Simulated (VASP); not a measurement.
# Ta8O21 (a cell with a defect) in VASP: single point with PBEsol

Aim: the single point of Ta8O21 (a cell with a defect) with PBEsol.

Program: VASP 6.6.1. These are calculated values, not measurements. Logs are shortened: lines on timing, memory, paths and dates and some standing lists are left out, and cuts for length are marked.

### 1 The cell of the first run

The cell holds a defect, 29 atoms: a = 12.505 Å, b = 6.727 Å, c = 13.272 Å, α = 68.64°, β = 30.07°, γ = 81.29°.

### 2 Single point, PBEsol

The input, INCAR:

```
PREC = Accurate
ENCUT = 520
EDIFF = 1E-6
ISMEAR = -1
SIGMA = 0.01
LREAL = F
LASPH = T
NELM = 120
ALGO = Normal
ISIF = 2
LWAVE = F
LCHARG = T
GGA = PS
LELF = T
LVHAR = T
NBANDS = 127
NELECT = 216.0
GGA_COMPAT = F
```

The input, KPOINTS:

```
Automatic mesh
0
Gamma
  2 2 2
  0.5 0.5 0.5
```

The input, POSCAR:

```
Ta8O21
1.0
    0.0000000000     11.9846651800      3.5696847700
    5.7020527300      0.0000000000      3.5696847700
    5.7020527300     11.9846651800      0.0000000000
Ta O
8 21
Direct
    0.0944992500      0.3964691400      0.7578764500
    0.6026302300      0.9054173100      0.2492696900
    0.4007161500      0.1065606400      0.7372721400
    0.8936053700      0.5997138100      0.2441263800
    0.2217103900      0.2193746700      0.4211447200
    0.7783188000      0.7753877900      0.8650963600
    0.2593509800      0.2476879300      0.0980892300
    0.7533901700      0.7415124500      0.6041511600
    0.3111095300      0.6886689400      0.5664363200
    0.8508319400      0.1479873800      0.0620949800
    0.1792329700      0.8212956500      0.9266906500
    0.7062339700      0.2936123600      0.4161997000
    0.4608750500      0.5407923900      0.1627275900
    0.8827297600      0.1162116700      0.7146929900
    0.0714406600      0.9295890000      0.3061929700
    0.5805966300      0.4199534700      0.8071375400
    0.4729991200      0.1264612500      0.2785183800
    0.8728963000      0.5274970200      0.8819269500
    0.1019409800      0.4295866400      0.1573497600
    0.5701292900      0.8978915500      0.6896224600
    0.1708908100      0.3039225700      0.5920106600
    0.7003953800      0.8306126500      0.0637272400
    0.3278332200      0.1833485100      0.9064504600
    0.8159668400      0.6717913200      0.4180802900
    0.2816658600      0.2761199900      0.7201380200
    0.7238808500      0.7173339700      0.2776219000
    0.2324325700      0.2604995100      0.2574544800
    0.7410464800      0.7669512900      0.7491114900
    0.1111800200      0.8869692100      0.5480697700
```

Potentials or basis: VASP PAW PBE potentials, release 64 (Ta_pv, O).

Run with:

```console
$ cat potpaw_PBE.64/Ta_pv/POTCAR potpaw_PBE.64/O/POTCAR > POTCAR
$ mpirun -np 1 vasp_std > vasp.out
```

OUTCAR:

```text
PREC = Accurate
   ENCUT = 520
   EDIFF = 1E-6
   ISMEAR = -1
   LREAL = F
   LASPH = T
   NELM = 120
   ISIF = 2
   GGA = PS
   NELECT = 216.0

 ion  position               nearest neighbor table
   1  0.094  0.396  0.758-  21 1.82  18 1.89  10 1.93   9 1.93  25 2.02   2 3.51
   2  0.603  0.905  0.249-  22 1.82  17 1.89  10 1.92   9 1.93  26 2.03   1 3.51
   3  0.401  0.107  0.737-  23 1.82  25 1.86  12 1.93  11 1.93  20 2.07   4 3.52
   4  0.894  0.600  0.244-  24 1.82  26 1.86  12 1.93  11 1.93  19 2.07   3 3.52
   5  0.222  0.219  0.421-  17 1.95  27 1.97  29 1.98  14 1.99  13 2.05  21 2.05   6 3.17
   6  0.778  0.775  0.865-  18 1.95  28 1.98  29 1.98  14 2.00  13 2.02  22 2.05   5 3.17
   7  0.259  0.248  0.098-  19 1.81  27 1.87  16 1.92  15 1.93  23 2.08   8 3.53
   8  0.753  0.742  0.604-  20 1.81  28 1.86  16 1.92  15 1.93  24 2.08   7 3.53
   9  0.311  0.689  0.566-   2 1.93   1 1.93
  10  0.851  0.148  0.062-   2 1.92   1 1.93
  11  0.179  0.821  0.927-   3 1.93   4 1.93
  12  0.706  0.294  0.416-   3 1.93   4 1.93
  13  0.461  0.541  0.163-   6 2.02   5 2.05
  14  0.883  0.116  0.715-   5 1.99   6 2.00
[... 13 lines left out ...]
  28  0.741  0.767  0.749-   8 1.86   6 1.98
  29  0.111  0.887  0.548-   5 1.98   6 1.98

  LATTYP: Found a face centered orthorhombic cell.
 ALAT       =     7.1393695400
 B/A-ratio  =     1.5973546958
 C/A-ratio  =     3.3573455227

  Lattice vectors:

 A1 = (   5.7020527300,  11.9846651800,   0.0000000000)
 A2 = (   0.0000000000,  11.9846651800,   3.5696847700)
 A3 = (   5.7020527300,   0.0000000000,   3.5696847700)

Analysis of symmetry for initial positions (statically):
=====================================================================
 Subroutine PRICEL returns:
 Original cell was already a primitive cell.

 Routine SETGRP: Setting up the symmetry group for a
 face centered orthorhombic supercell.

 Subroutine GETGRP returns: Found  1 space group operations
 (whereof  1 operations were pure point group operations)
 out of a pool of  8 trial point group operations.

The static configuration has the point symmetry C_1 .

Analysis of symmetry for dynamics (positions and initial velocities):
=====================================================================
 Subroutine PRICEL returns:
 Original cell was already a primitive cell.

 Routine SETGRP: Setting up the symmetry group for a
 face centered orthorhombic supercell.

 Subroutine GETGRP returns: Found  1 space group operations
 (whereof  1 operations were pure point group operations)
 out of a pool of  8 trial point group operations.

The dynamic configuration has the point symmetry C_1 .
[... 150 lines left out ...]
   ISIF   =      2    stress and relaxation
   ISYM   =      2    0-nonsym 1-usesym 2-fastsym
   POTIM  = 0.5000    time-step for ionic-motion
   TEBEG  =    0.0;   TEEND  =   0.0 temperature during run
   PSTRESS=    0.0 pullay stress
   NELECT =     216.0000    total number of electrons
   NUPDOWN=      -1.0000    fix difference up-down
   EMIN   =  10.00;   EMAX   =-10.00  energy-range for DOS
   EFERMI =   0.00;   METHOD = LEGACY
   ISMEAR =    -1;   SIGMA  =   0.01  broadening in eV -4-tet -1-fermi 0-gaus
   EFERMI_NEDOS =   21; number of points for ismear=-14 and -15
   IALGO  =     38    algorithm
   IMIX   =      4    mixing-type and parameters
     AMIX     =   0.40;   BMIX     =  1.00
     AMIX_MAG =   1.60;   BMIX_MAG =  1.00
  volume/ion in A,a.u.               =      16.82       113.53
  Fermi-wavevector in a.u.,A,eV,Ry     =   1.247729  2.357867 21.181941  1.556829
  Thomas-Fermi vector in A             =   2.381848
   LORBIT       =      0    0 simple, 1 ext, 2 COOP (PROOUT), +10 PAW based schemes
   GGA     = PS    functional components
   LHFCALC =     F    Hartree Fock is set to
   AEXX    =    0.0000 exact exchange contribution
   IVDW    =     0    specifies the selected vdW correction
   LEPSILON=     F    determine dielectric tensor
   LRPA    =     F    only Hartree local field effects (RPA)
 non-spin polarized calculation
  energy-cutoff  :      520.00
  volume of cell :      487.88
 maximum number of plane-waves:     13140
 NGX is ok and might be reduce to    96

 number of electron     215.9999992 magnetization

 Free energy of the ion-electron system (eV)
  ---------------------------------------------------
  ext. energy  EPLUGINS =         0.00000000
  ---------------------------------------------------
  free energy    TOTEN  =      -284.95584119 eV

  energy without entropy =     -284.95584119  energy(sigma->0) =     -284.95584119

 E-fermi :   0.3826     XC(G=0):  -8.9472

 val. band max:        0.0442724846   @ k =   0.5000  -0.0000  -0.2500
 cond. band min:       2.6701879956   @ k =   0.5000   0.2500   0.0000
 fundamental gap:      2.6259155110
 Fermi energy:         0.3826263587

 k-point     1 :       0.2500    0.2500    0.2500
  band No.  band energies     occupation
      1     -34.9128      2.00000
      2     -34.8969      2.00000
      3     -34.8587      2.00000
      4     -34.8459      2.00000
      5     -34.7951      2.00000
      6     -34.7501      2.00000
[... 1957 lines left out ...]
    119       4.2067      0.00000
    120       4.4657      0.00000
 [bands above 120 left out]

------------------------ aborting loop because EDIFF is reached ----------------------------------------

  FORCE on cell =-STRESS in cart. coord.  units (eV):
  Direction    XX          YY          ZZ          XY          YZ          ZX
  --------------------------------------------------------------------------------------
  -------------------------------------------------------------------------------------
  Total       13.4755394     15.8367033      5.3689693     -1.6914735     -0.0186959     -0.0485868
  in kB       44.2526968     52.0065885     17.6313069     -5.5546765     -0.0613961     -0.1595556
  external PRESSURE =      37.9635307 kB  Pullay stress =       0.0000000 kB

 VOLUME and BASIS-vectors are now :
 -----------------------------------------------------------------------------
  energy-cutoff  :      520.00
  volume of cell :      487.88
      direct lattice vectors                 reciprocal lattice vectors
     0.000000000 11.984665180  3.569684770    -0.087687719  0.041719981  0.140068390
     5.702052730  0.000000000  3.569684770     0.087687719 -0.041719981  0.140068390
     5.702052730 11.984665180  0.000000000     0.087687719  0.041719981 -0.140068390

 POSITION                                       TOTAL-FORCE (eV/Angst)
 -----------------------------------------------------------------------------------
      6.58214     10.21544      1.75260         0.030872      0.114619      0.013297
      6.58409     10.20974      5.38325        -0.032971      0.122408      0.050396
      4.81158     13.63841      1.81082        -0.140071     -0.028509     -0.014277
      4.81162     13.63533      5.33068        -0.136408     -0.044011     -0.015393
      3.65228      7.70440      1.57453        -0.019114     -0.100473      0.069322
      9.35413     19.69578      5.54624         0.037080     -0.018225     -0.041495
[... 21 lines left out ...]
      8.64467     17.85904      5.38308         0.043413      0.069348      0.003590
      8.18267      7.90089      3.56308        -0.110001     -0.014936      0.045927
 -----------------------------------------------------------------------------------
    total drift:                                0.001235      0.001197      0.001091

  FREE ENERGIE OF THE ION-ELECTRON SYSTEM (eV)
  ---------------------------------------------------
  free  energy   TOTEN  =      -284.9558411939 eV

  energy  without entropy=     -284.9558411939  energy(sigma->0) =     -284.95584119
```

stdout:

```text
POSCAR found type information on POSCAR TaO
 POSCAR found :  2 types and      29 ions
 scaLAPACK will be used
 -----------------------------------------------------------------------------
|                                                                             |
|                                                                             |
|     You have a (more or less) 'large supercell' and for larger cells it     |
|     might be more efficient to use real-space projection operators.         |
|     Therefore, try LREAL= Auto in the INCAR file.                           |
|     Mind: For very accurate calculation, you might also keep the            |
|     reciprocal projection scheme (i.e. LREAL=.FALSE.).                      |
|                                                                             |
 -----------------------------------------------------------------------------

 -----------------------------------------------------------------------------
|                                                                             |
|                                                                             |
|     You enforced a specific xc type in the INCAR file but a different       |
|     I HOPE YOU KNOW WHAT YOU ARE DOING!                                     |
|                                                                             |
 -----------------------------------------------------------------------------

 LDA part: xc-table for (Slater+PW92), standard interpolation
 POSCAR, INCAR and KPOINTS ok, starting setup
 FFT: planning ... GRIDC
 FFT: planning ... GRID_SOFT
 FFT: planning ... GRID
 WAVECAR not read
 entering main loop
 the old and the new charge density differ
 old charge density:   214.00000 new  216.00000
    0.104E+02
```

Run time: 1.5 h. Hardware: 1 thread of AMD EPYC 7R13, shared host; peak memory 1.3 GiB.

What came out:

- Free energy: -284.9558 eV
- Largest force: 0.220 eV/Å

Forces in eV/Å, atoms in the order of the input:
```
Ta   0.031  0.115  0.013
Ta  -0.033  0.122  0.050
Ta  -0.140 -0.029 -0.014
Ta  -0.136 -0.044 -0.015
Ta  -0.019 -0.100  0.069
Ta   0.037 -0.018 -0.041
Ta  -0.133  0.062 -0.029
Ta  -0.135  0.056 -0.015
O    0.071 -0.007  0.003
O    0.053  0.072 -0.002
O   -0.078 -0.024 -0.009
O   -0.108  0.009  0.007
O    0.019  0.016 -0.048
O    0.219 -0.011 -0.013
O   -0.086  0.016  0.003
O   -0.099  0.022  0.000
O    0.110  0.063  0.048
O    0.078 -0.033 -0.056
O    0.126 -0.132  0.016
O    0.128 -0.137  0.006
O   -0.167 -0.091 -0.001
O   -0.141 -0.121 -0.058
O    0.159  0.118  0.016
O    0.157  0.120  0.016
O    0.049 -0.089  0.017
O    0.062 -0.079 -0.012
O    0.044  0.071 -0.002
O    0.043  0.069  0.004
O   -0.110 -0.015  0.046
```

Caveat: the cell carries a net charge on a neutralising background, which shifts energy and pressure; the cell is charged against a uniform background, so pressure and absolute levels hang on convention; the PAW data sets were made with another functional, which shifts forces and pressure a little; spin-orbit coupling is left out, which moves the levels of the heavy elements.
